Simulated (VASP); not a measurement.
Set up this calculation in VASP 6.6.1, as the native input.

```
Task                   : relaxation of the atoms
Functional             : PBEsol
Potentials or basis    : VASP PAW PBE potentials, release 64 (Mg, O)
Cutoff                 : 520 eV
k mesh                 : 8 × 8 × 8
Occupations            : gaussian, width 0.02 eV
Spin                   : no spin polarisation
Dipole correction      : no
Further INCAR settings : ALGO = Normal; EDIFF = 1e-07; IBRION = 2; EDIFFG = -0.002; NSW = 60
```

The structure of MgO lies in POSCAR:

```
MgO
1.0
    0.0000000000      2.0863042994      2.0863042994
    2.0863042994      0.0000000000      2.0863042994
    2.0863042994      2.0863042994      0.0000000000
Mg O
1 1
Direct
    0.0000000000      0.0000000000      0.0000000000
    0.5000000000      0.5000000000      0.5000000000
```

This cell differs from its parent crystal: strained cell.

These files were run (other wordings do the same):

INCAR

```
SYSTEM = MgO
PREC = Accurate
ENCUT = 520
EDIFF = 1E-7
ISMEAR = 0
SIGMA = 0.02
LREAL = .FALSE.
LASPH = .TRUE.
NELM = 120
ALGO = Normal
ISIF = 2
LWAVE = .FALSE.
LCHARG = .FALSE.
GGA = PS
IBRION = 2
NSW = 60
EDIFFG = -0.002
GGA_COMPAT = .FALSE.
NELMIN = 4
```

KPOINTS

```
regular mesh
0
G
  8 8 8
  0 0 0
```

Potentials or basis: VASP PAW PBE potentials, release 64 (Mg, O).

Launch:

```console
$ cat potpaw_PBE.64/Mg/POTCAR potpaw_PBE.64/O/POTCAR > POTCAR
$ mpirun -np 1 vasp_std > vasp.out
```

It gave:

* Pressure after relaxing: 4.5 GPa
* Band gap on the k mesh: 4.91 eV

Caveat: the cell differs from its parent crystal (strained cell); the relaxation stopped at its first step, so nothing moved; the PAW data sets were made with another functional, which shifts forces and pressure a little.

Run time: 5.7 s on 1 thread of Intel(R) Xeon(R) Processor (Emerald Rapids), with other jobs on the host, peak memory 0.14 GiB.
